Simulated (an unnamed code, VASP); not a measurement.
# Mg2Si in VASP and in the unnamed code

```
CELL_PARAMETERS angstrom
0.00000 3.16897 3.16897
3.16897 0.00000 3.16897
3.16897 3.16897 0.00000
ATOMIC_POSITIONS crystal
Mg 0.25000 0.25000 0.25000
Mg 0.75000 0.75000 0.75000
Si 0.00000 0.00000 0.00000
```

Alike in both runs: task single point; functional PBE; k mesh 6 × 6 × 6; occupations fermi-dirac, width 0.2 eV; no spin polarisation.

```csv
,VASP,unnamed code
version,VASP 6.6.1,unnamed code
potentials or method,"VASP PAW PBE potentials, release 64 (Mg, Si)",plane waves
plane-wave cutoff (eV),600,420
valence electrons in the cell,8,24
```

```tsv
	VASP	unnamed code	unnamed code less VASP
pressure (GPa)	0.6	0.7	+0.12
```

With one functional, cell and mesh, what is left measures potentials, basis and numerics. VASP's potentials hold 8 valence electrons a cell and the unnamed code's 24, so a difference there can come from the potentials and not from the codes.

How long it took:

|  | VASP | unnamed code |
| --- | --- | --- |
| wall time | not given | 0.44 s |
| run on | 1 core | 4 threads |
| processor | Intel Xeon 8259CL | Arm Neoverse V2 |
| launch command | `mpirun -np 1 vasp_std > vasp.out` | `dft run input.yaml --threads 4 --pin off --max-ram 5529MiB --backend cpu --events-out ev --progress --plain --runs-dir out` |

Each run was timed once on a host shared with other jobs, which can slow it. A run may also have computed things that aren't shown. The unnamed code was a development build.
